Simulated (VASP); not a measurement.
# Al3BN2 (C2/m) in VASP: notebook

Al3BN2 is run at these levels: PBE; tasks: single point, relaxation of cell and atoms.

All numbers are computed with VASP 6.6.1; they aren't measurements. Logs are shortened: lines on timing, memory, paths and dates and some standing lists are left out, and cuts for length are marked.

## (1) The cell of the first run

The structure is monoclinic, space group C2/m (No. 12). Conventional cell: a = 5.176 Å, b = 9.106 Å, c = 5.286 Å, α = 90.00°, β = 95.65°, γ = 90.00°. Within 2.8 Å of Al (site symmetry m) lie 4 N at 2.05 to 2.07 Å and 2 B at 2.17 to 2.64 Å and 5 Al at 2.76 to 2.79 Å. Within 2.6 Å of Al (site symmetry 1) lie 4 N at 1.99 to 2.17 Å and 1 B at 2.12 Å. Within 2.2 Å of B (site symmetry m) lie 1 B at 1.64 Å and 3 Al at 2.12 to 2.17 Å. Within 2.7 Å of N (site symmetry 2) lie 6 Al at 1.99 to 2.13 Å and 2 N at 2.64 Å. Within 2.7 Å of N (site symmetry 2) lie 6 Al at 2.02 to 2.17 Å and 2 N at 2.64 Å.

## (2) Single point, PBE

INCAR reads:

```
PREC     = Accurate       # precision mode
ENCUT    = 520            # plane-wave cutoff, eV
EDIFF    = 1E-7           # SCF threshold, eV
ISMEAR   = 0              # smearing method
SIGMA    = 0.1            # smearing width, eV
LREAL    = F              # projectors in reciprocal space
LASPH    = T              # aspherical terms in the spheres
NELM     = 60             # most SCF steps
ALGO     = Normal         # electronic algorithm
ISIF     = 2              # what is computed and relaxed
LWAVE    = F              # write WAVECAR
LCHARG   = F              # write CHGCAR
GGA      = PE             # functional
NBANDS   = 34             # bands
```

KPOINTS reads:

```
regular mesh
0
Gamma
  4 4 4
```

POSCAR reads:

```
Al3BN2
1.0
    2.5880866138     -4.5528914212      0.0000000000
    2.5880866138      4.5528914212      0.0000000000
   -0.5201266242      0.0000000000      5.2603045738
Al B N
6 2 4
Direct
    0.3951226933      0.3951226933      0.7298311491
    0.6048773067      0.6048773067      0.2701688509
    0.6043078735      0.0043296339      0.7529816275
    0.3956921265      0.9956703661      0.2470183725
    0.0043296339      0.6043078735      0.7529816275
    0.9956703661      0.3956921265      0.2470183725
    0.9750160599      0.9750160599      0.6512493826
    0.0249839401      0.0249839401      0.3487506174
    0.6665959633      0.3334040367      0.5000000000
    0.6599418890      0.3400581110      0.0000000000
    0.3400581110      0.6599418890      0.0000000000
    0.3334040367      0.6665959633      0.5000000000
```

Potentials or basis: VASP PAW PBE potentials, release 64 (Al, B, N).

The run is started by

```sh
$ cat potpaw_PBE.64/Al/POTCAR potpaw_PBE.64/B/POTCAR potpaw_PBE.64/N/POTCAR > POTCAR
$ mpirun -np 1 vasp_std > vasp.out
```

OUTCAR:

```text
PREC = Accurate
   ENCUT = 520
   EDIFF = 1E-7
   ISMEAR = 0
   LREAL = F
   LASPH = T
   NELM = 60
   ISIF = 2
   GGA = PE

 ion  position               nearest neighbor table
   1  0.395  0.395  0.730-   9 2.05  12 2.05  11 2.07  10 2.07   7 2.17   8 2.64   2 2.76   3 2.78
                             5 2.78   3 2.79   5 2.79   2 2.95   4 3.22   6 3.22
   2  0.605  0.605  0.270-   9 2.05  12 2.05  11 2.07  10 2.07   8 2.17   7 2.64   1 2.76   4 2.78
                             6 2.78   4 2.79   6 2.79   1 2.95   3 3.22   5 3.22
   3  0.604  0.004  0.753-  12 1.99  10 2.02   7 2.12   9 2.13  11 2.17   5 2.74   5 2.74   1 2.78
                             1 2.79   4 2.83   4 2.87   6 3.14   2 3.22
   4  0.396  0.996  0.247-   9 1.99  11 2.02   8 2.12  12 2.13  10 2.17   6 2.74   6 2.74   2 2.78
                             2 2.79   3 2.83   3 2.87   5 3.14   1 3.22
   5  0.004  0.604  0.753-   9 1.99  11 2.02   7 2.12  12 2.13  10 2.17   3 2.74   3 2.74   1 2.78
                             1 2.79   6 2.83   6 2.87   4 3.14   2 3.22
   6  0.996  0.396  0.247-  12 1.99  10 2.02   8 2.12   9 2.13  11 2.17   4 2.74   4 2.74   2 2.78
                             2 2.79   5 2.83   5 2.87   3 3.14   1 3.22
   7  0.975  0.975  0.651-   8 1.64   5 2.12   3 2.12   1 2.17   2 2.64
   8  0.025  0.025  0.349-   7 1.64   6 2.12   4 2.12   2 2.17   1 2.64
   9  0.667  0.333  0.500-   4 1.99   5 1.99   1 2.05   2 2.05   3 2.13   6 2.13
  10  0.660  0.340  0.000-   3 2.02   6 2.02   1 2.07   2 2.07   5 2.17   4 2.17
  11  0.340  0.660  0.000-   4 2.02   5 2.02   1 2.07   2 2.07   3 2.17   6 2.17
  12  0.333  0.667  0.500-   3 1.99   6 1.99   1 2.05   2 2.05   5 2.13   4 2.13

  LATTYP: Found a base centered monoclinic cell.
 ALAT       =     5.1761732276
 B/A-ratio  =     1.7591727406
 C/A-ratio  =     1.0212093468
 COS(beta)  =    -0.0983978257

  Lattice vectors:

 A1 = (   2.5880866138,  -4.5528914212,   0.0000000000)
 A2 = (   2.5880866138,   4.5528914212,   0.0000000000)
 A3 = (  -0.5201266242,   0.0000000000,   5.2603045738)

Analysis of symmetry for initial positions (statically):
=====================================================================
 Subroutine PRICEL returns:
 Original cell was already a primitive cell.

 Routine SETGRP: Setting up the symmetry group for a
 base centered monoclinic supercell.

 Subroutine GETGRP returns: Found  4 space group operations
 (whereof  4 operations were pure point group operations)
 out of a pool of  4 trial point group operations.

The static configuration has the point symmetry C_2h.

Analysis of symmetry for dynamics (positions and initial velocities):
=====================================================================
 Subroutine PRICEL returns:
 Original cell was already a primitive cell.

 Routine SETGRP: Setting up the symmetry group for a
 base centered monoclinic supercell.

 Subroutine GETGRP returns: Found  4 space group operations
 (whereof  4 operations were pure point group operations)
 out of a pool of  4 trial point group operations.

The dynamic configuration has the point symmetry C_2h.

 Subroutine INISYM returns: Found  4 space group operations
 (whereof  4 operations are pure point group operations),
 and found     1 'primitive' translations

----------------------------------------------------------------------------------------

                                     Primitive cell

  volume of cell :     123.9673

  direct lattice vectors                    reciprocal lattice vectors
     2.588086614 -4.552891421  0.000000000     0.193192916 -0.109820322  0.019102464
     2.588086614  4.552891421  0.000000000     0.193192916  0.109820322  0.019102464
    -0.520126624  0.000000000  5.260304574     0.000000000  0.000000000  0.190103061

  length of vectors
     5.237080543  5.237080543  5.285956481     0.223044637  0.223044637  0.190103061

  position of ions in fractional coordinates (direct lattice)
     0.395122693  0.395122693  0.729831149
     0.604877307  0.604877307  0.270168851
[... 46 lines left out ...]
   EFERMI_NEDOS =   21; number of points for ismear=-14 and -15
   IALGO  =     38    algorithm
   IMIX   =      4    mixing-type and parameters
     AMIX     =   0.40;   BMIX     =  1.00
     AMIX_MAG =   1.60;   BMIX_MAG =  1.00
  volume/ion in A,a.u.               =      10.33        69.71
  Fermi-wavevector in a.u.,A,eV,Ry     =   1.159107  2.190394 18.279811  1.343528
  Thomas-Fermi vector in A             =   2.295702
   LORBIT       =      0    0 simple, 1 ext, 2 COOP (PROOUT), +10 PAW based schemes
   GGA     = PE    functional components
   LHFCALC =     F    Hartree Fock is set to
   AEXX    =    0.0000 exact exchange contribution
   IVDW    =     0    specifies the selected vdW correction
   LEPSILON=     F    determine dielectric tensor
   LRPA    =     F    only Hartree local field effects (RPA)
 non-spin polarized calculation
 Gauss-broadening in eV      SIGMA  =   0.10
  energy-cutoff  :      520.00
  volume of cell :      123.97
 maximum number of plane-waves:      3352
 NGX is ok and might be reduce to    40

 number of electron      43.9999995 magnetization

 Free energy of the ion-electron system (eV)
  ---------------------------------------------------
  ext. energy  EPLUGINS =         0.00000000
  ---------------------------------------------------
  free energy    TOTEN  =       -73.21399075 eV

  energy without entropy =      -73.19921666  energy(sigma->0) =      -73.20660370

 E-fermi :   8.4024     XC(G=0): -11.1727

 val. band max:        8.3908220880   @ k =   0.5000   0.5000   0.5000
 cond. band min:       8.4312027008   @ k =   0.5000   0.2500   0.2500
 fundamental gap:      0.0403806128
 Fermi energy:         8.4024124739

 k-point     1 :       0.0000    0.0000    0.0000
  band No.  band energies     occupation
      1      -9.0402      2.00000
      2      -7.2259      2.00000
      3      -6.7002      2.00000
      4      -5.4733      2.00000
      5      -1.0582      2.00000
      6      -0.2522      2.00000
[... 877 lines left out ...]
     33      15.0578      0.00000
     34      15.2004      0.00000

------------------------ aborting loop because EDIFF is reached ----------------------------------------

  FORCE on cell =-STRESS in cart. coord.  units (eV):
  Direction    XX          YY          ZZ          XY          YZ          ZX
  --------------------------------------------------------------------------------------
  -------------------------------------------------------------------------------------
  Total       -0.3244294     -0.6905785      0.4679125      0.0000000      0.0000000     -0.3934027
  in kB       -4.1929900     -8.9251732      6.0473932      0.0000000      0.0000000     -5.0844146
  external PRESSURE =      -2.3569233 kB  Pullay stress =       0.0000000 kB

 VOLUME and BASIS-vectors are now :
 -----------------------------------------------------------------------------
  energy-cutoff  :      520.00
  volume of cell :      123.97
      direct lattice vectors                 reciprocal lattice vectors
     2.588086614 -4.552891421  0.000000000     0.193192916 -0.109820322  0.019102464
     2.588086614  4.552891421  0.000000000     0.193192916  0.109820322  0.019102464
    -0.520126624  0.000000000  5.260304574     0.000000000  0.000000000  0.190103061

 POSITION                                       TOTAL-FORCE (eV/Angst)
 -----------------------------------------------------------------------------------
      1.66562      0.00000      3.83913         0.106629      0.000000     -0.124956
      2.99043      0.00000      1.42117        -0.106629      0.000000      0.124956
      1.18356     -2.73164      3.96091         0.040491     -0.086510     -0.233710
      3.47249      2.73164      1.29939        -0.040491      0.086510      0.233710
      1.18356      2.73164      3.96091         0.040491      0.086510     -0.233710
      3.47249     -2.73164      1.29939        -0.040491     -0.086510      0.233710
      4.70812      0.00000      3.42577        -0.152072      0.000000      0.027095
     -0.05207      0.00000      1.83453         0.152072      0.000000     -0.027095
      2.32802     -1.51699      2.63015         0.000000      0.018546      0.000000
      2.58809     -1.45640      0.00000         0.000000     -0.010078      0.000000
      2.58809      1.45640      0.00000         0.000000      0.010078      0.000000
      2.32802      1.51699      2.63015         0.000000     -0.018546      0.000000
 -----------------------------------------------------------------------------------
    total drift:                                0.000000      0.000000      0.000000

  FREE ENERGIE OF THE ION-ELECTRON SYSTEM (eV)
  ---------------------------------------------------
  free  energy   TOTEN  =       -73.2139907488 eV

  energy  without entropy=      -73.1992166556  energy(sigma->0) =      -73.20660370
```

Wall time 74 s (1 thread of Intel Xeon Platinum 8488C (Sapphire Rapids), shared host); peak memory 0.27 GiB.

Results:

```
Free energy            : -73.2140 eV
Pressure               : -0.2 GPa
Largest force          : 0.252 eV/Å
Band gap on the k mesh : zero (bands 22 and 23 overlap by 0.15 eV)
```

Forces on the atoms (eV/Å):
```
Al   0.107  0.000 -0.125
Al  -0.107  0.000  0.125
Al   0.040 -0.087 -0.234
Al  -0.040  0.087  0.234
Al   0.040  0.087 -0.234
Al  -0.040 -0.087  0.234
B   -0.152  0.000  0.027
B    0.152  0.000 -0.027
N    0.000  0.019  0.000
N    0.000 -0.010  0.000
N    0.000  0.010  0.000
N    0.000 -0.019  0.000
```

Levels at points of the mesh, in eV from the Fermi level:
```
           k point  band 19  band 20  band 21  band 22  band 23  band 24  band 25  band 26
(0.00, 0.00, 0.00)    -1.40    -0.94    -0.88    -0.36    -0.04     1.35     1.56     3.41
(0.50, 0.00, 0.00)    -1.77    -1.71    -1.50    -1.04     0.84     2.40     3.48     3.67
(0.50, 0.50, 0.00)    -1.95    -1.62    -1.57    -0.81     0.62     2.47     3.51     3.60
(0.00, 0.00, 0.50)    -0.86    -0.77    -0.54    -0.04     0.97     3.53     3.94     4.24
(0.50, 0.00, 0.50)    -1.77    -1.55    -0.82    -0.20     0.44     3.60     3.63     4.46
(0.50, 0.50, 0.50)    -1.80    -1.78    -0.92    -0.01     0.55     3.45     3.52     3.80
```

Caveat: semilocal functionals underestimate gaps, and a narrow one can read as zero.

## (3) Single point, PBE

This run uses another cell than the first one, of 10.38 Å³/atom.

INCAR reads:

```
SYSTEM = Al3BN2
PREC = Accurate
ENCUT = 520
EDIFF = 1E-7
ISMEAR = 0
SIGMA = 0.1
LREAL = .False.
LASPH = .True.
NELM = 80
ALGO = Normal
ISIF = 2
LWAVE = .False.
LCHARG = .False.
GGA = PE
NBANDS = 34
```

KPOINTS reads:

```
regular mesh
0
Gamma
  4 4 4
  0 0 0
```

POSCAR reads:

```
Al3BN2
1.0
    2.5991701193     -4.5618594145     -0.0512285327
    2.5991701193      4.5618594145     -0.0512285327
   -0.6264764308      0.0000000000      5.2637714334
Al B N
6 2 4
Direct
    0.4006006694      0.4006006694      0.7282424245
    0.5993993306      0.5993993306      0.2717575755
    0.6127916384      0.0126337653      0.7510884268
    0.3872083616      0.9873662347      0.2489115732
    0.0126337653      0.6127916384      0.7510884268
    0.9873662347      0.3872083616      0.2489115732
    0.9726074766      0.9726074766      0.6500819263
    0.0273925234      0.0273925234      0.3499180737
    0.6666600021      0.3333399979      0.5000000000
    0.6579181100      0.3420818900      0.0000000000
    0.3420818900      0.6579181100      0.0000000000
    0.3333399979      0.6666600021      0.5000000000
```

Potentials or basis: VASP PAW PBE potentials, release 64 (Al, B, N).

The run is started by

```sh
$ cat potpaw_PBE.64/Al/POTCAR potpaw_PBE.64/B/POTCAR potpaw_PBE.64/N/POTCAR > POTCAR
$ mpirun -np 1 vasp_std > vasp.out
```

Run time: 72 s. Hardware: 1 thread of Intel Xeon Platinum 8488C (Sapphire Rapids), shared host; peak memory 0.27 GiB.

Results (log left out):

```yaml
Free_energy: -73.2346 eV
Pressure: -0.1 GPa
Largest_force: 0.030 eV/Å
Band_gap_on_the_k_mesh: zero (bands 22 and 23 overlap by 0.16 eV)
```

Forces in eV/Å, atoms in the order of the input:
```
Al  -0.023  0.000 -0.019
Al   0.023  0.000  0.019
Al   0.005  0.002 -0.016
Al  -0.005 -0.002  0.016
Al   0.005 -0.002 -0.016
Al  -0.005  0.002  0.016
B    0.002  0.000  0.011
B   -0.002  0.000 -0.011
N    0.000 -0.006  0.000
N    0.000 -0.015  0.000
N    0.000  0.015  0.000
N    0.000  0.006  0.000
```

Stress tensor (GPa, compression positive):
```
 0.01  0.00 -0.08
 0.00 -0.21  0.00
-0.08  0.00 -0.05
```

Levels at points of the mesh, in eV from the Fermi level:
```tsv
k point	band 18	band 19	band 20	band 21	band 22	band 23	band 24	band 25	band 26	band 27
(0.00, 0.00, 0.00)	-1.94	-1.55	-1.12	-1.04	-0.38	0.09	1.29	1.50	3.22	4.05
(0.50, 0.00, 0.00)	-2.07	-1.92	-1.81	-1.59	-1.05	0.87	2.28	3.11	3.64	4.14
(0.50, 0.50, 0.00)	-2.37	-2.12	-1.72	-1.67	-0.70	0.53	2.39	3.17	3.34	4.55
(0.00, 0.00, 0.50)	-4.46	-1.09	-0.95	-0.78	-0.23	1.13	3.23	3.67	4.06	4.16
(0.50, 0.00, 0.50)	-3.41	-1.95	-1.71	-0.99	-0.31	0.46	3.50	3.54	4.37	4.76
(0.50, 0.50, 0.50)	-3.24	-1.99	-1.96	-1.11	-0.15	0.76	3.18	3.33	3.67	4.61
```

Caveat: semilocal functionals underestimate gaps, and a narrow one can read as zero.

## (4) Relaxation of cell and atoms, PBE

INCAR reads:

```
PREC     = Accurate       # precision mode
ENCUT    = 600            # plane-wave cutoff, eV
EDIFF    = 1E-7           # SCF threshold, eV
ISMEAR   = 0              # smearing method
SIGMA    = 0.1            # smearing width, eV
LREAL    = False          # projectors in reciprocal space
LASPH    = True           # aspherical terms in the spheres
NELM     = 60             # most SCF steps
ALGO     = Normal         # electronic algorithm
ISIF     = 3              # what is computed and relaxed
LWAVE    = False          # write WAVECAR
LCHARG   = False          # write CHGCAR
GGA      = PE             # functional
IBRION   = 2              # ionic algorithm
NSW      = 90             # ionic steps
EDIFFG   = -0.04          # ionic threshold
```

KPOINTS reads:

```
regular mesh
0
Gamma
  4 4 4
```

POSCAR reads:

```
Al3BN2
1.0
    2.5880866138     -4.5528914212      0.0000000000
    2.5880866138      4.5528914212      0.0000000000
   -0.5201266242      0.0000000000      5.2603045738
Al B N
6 2 4
Direct
    0.3951226933      0.3951226933      0.7298311491
    0.6048773067      0.6048773067      0.2701688509
    0.6043078735      0.0043296339      0.7529816275
    0.3956921265      0.9956703661      0.2470183725
    0.0043296339      0.6043078735      0.7529816275
    0.9956703661      0.3956921265      0.2470183725
    0.9750160599      0.9750160599      0.6512493826
    0.0249839401      0.0249839401      0.3487506174
    0.6665959633      0.3334040367      0.5000000000
    0.6599418890      0.3400581110      0.0000000000
    0.3400581110      0.6599418890      0.0000000000
    0.3334040367      0.6665959633      0.5000000000
```

The run is started by

```sh
$ cat potpaw_PBE.64/Al/POTCAR potpaw_PBE.64/B/POTCAR potpaw_PBE.64/N/POTCAR > POTCAR
$ mpirun -np 1 vasp_std > vasp.out
```

It took 10 min on 1 thread of Intel Xeon Platinum 8488C (Sapphire Rapids), shared host; peak memory 0.31 GiB.

It converged, with:

| Property | Result |
| --- | --- |
| Free energy | -73.2423 eV |
| Relaxed volume | 10.37 Å³/atom |
| Relaxed cell | a = 5.249 Å, b = 5.249 Å, c = 5.301 Å, α = 93.96°, β = 93.96°, γ = 120.61° |
| Space group after relaxing (to 0.1 Å) | C2/m (No. 12) |
| Energy gained by relaxing | 1.7 meV/atom |
| Ionic steps | 14 |
| Pressure after relaxing | 0.0 GPa |
| Largest force after relaxing | 0.025 eV/Å |
| Band gap on the k mesh | zero (bands 22 and 23 overlap by 0.17 eV) |

Forces on the atoms (eV/Å):
```
Al  -0.016  0.000 -0.010
Al   0.016  0.000  0.010
Al  -0.004 -0.001  0.007
Al   0.004  0.001 -0.007
Al  -0.004  0.001  0.007
Al   0.004 -0.001 -0.007
B    0.003  0.000 -0.025
B   -0.003  0.000  0.025
N    0.000 -0.014  0.000
N    0.000 -0.014  0.000
N    0.000  0.014  0.000
N    0.000  0.014  0.000
```

Stress tensor (GPa, compression positive):
```
 0.00  0.00 -0.09
 0.00 -0.10  0.00
-0.09  0.00 -0.05
```

The path:
```csv
step,energy change (eV),largest force (eV/Å),pressure (GPa),volume (Å³)
1,0.0000,0.2527,-0.32,123.97
2,-0.0082,0.1464,0.36,123.60
3,-0.0088,0.1054,0.22,123.67
4,-0.0106,0.0549,0.09,123.87
5,-0.0107,0.0735,0.04,123.94
6,-0.0121,0.0467,-0.17,124.11
7,-0.0126,0.0644,-0.39,124.30
8,-0.0136,0.0710,-0.30,124.26
9,-0.0158,0.0900,-0.02,124.13
10,-0.0166,0.1247,0.60,123.86
11,-0.0169,0.1128,0.38,123.96
12,-0.0186,0.0745,0.23,124.13
13,-0.0198,0.0481,-0.03,124.44
14,-0.0203,0.0250,-0.05,124.48
```

Final structure:
```
Al B N
1.0
     2.59992   -4.55988   -0.05306
     2.59992    4.55988   -0.05306
    -0.63081    0.00000    5.26303
Al B N
6 2 4
Direct
  0.40088 0.40088 0.72834
  0.59912 0.59912 0.27166
  0.61348 0.01351 0.75075
  0.38652 0.98649 0.24925
  0.01351 0.61348 0.75075
  0.98649 0.38652 0.24925
  0.97294 0.97294 0.65034
  0.02706 0.02706 0.34966
  0.66664 0.33336 0.50000
  0.65787 0.34213 0.00000
  0.34213 0.65787 0.00000
  0.33336 0.66664 0.50000
```

Levels at points of the mesh, in eV from the Fermi level:
```csv
k point,band 20,band 21,band 22,band 23,band 24,band 25
"(0.00, 0.00, 0.00)",-1.13,-1.05,-0.38,0.09,1.30,1.50
"(0.50, 0.00, 0.00)",-1.81,-1.60,-1.05,0.87,2.28,3.10
"(0.50, 0.50, 0.00)",-1.72,-1.67,-0.70,0.52,2.40,3.17
"(0.00, 0.00, 0.50)",-0.96,-0.77,-0.24,1.13,3.23,3.67
"(0.50, 0.00, 0.50)",-1.71,-0.99,-0.32,0.46,3.50,3.54
"(0.50, 0.50, 0.50)",-1.97,-1.11,-0.15,0.77,3.18,3.33
```

Caveat: semilocal functionals underestimate gaps, and a narrow one can read as zero.

## (5) Summary

```tsv
task	cell	cutoff (eV)	gap on the mesh (eV)	pressure (GPa)	largest force (eV/Å)
single point	a = 5.237, b = 5.237, c = 5.286 Å, angles 92.8, 92.8, 120.8°, 12 atoms, atomic positions A	520	none	-0.2	0.25
single point	a = 5.251, b = 5.251, c = 5.301 Å, angles 93.9, 93.9, 120.6°, 12 atoms, atomic positions B	520	none	-0.1	0.03
relaxation of cell and atoms	relaxed from a = 5.237, b = 5.237, c = 5.286 Å, angles 92.8, 92.8, 120.8°, 12 atoms, atomic positions A	600	none	0.0	0.02
```

Alike in all rows: level PBE; potentials or basis VASP PAW PBE potentials, release 64 (Al, B, N); no spin polarisation; k mesh 4 × 4 × 4; smearing gaussian 0.1 eV.

Caveats: semilocal functionals underestimate gaps, and a narrow one can read as zero.

Total energies depend on the potentials used, so only differences within one code and one set of settings carry meaning.

The gap in the log of VASP goes by the Fermi energy; the results here count the filled bands.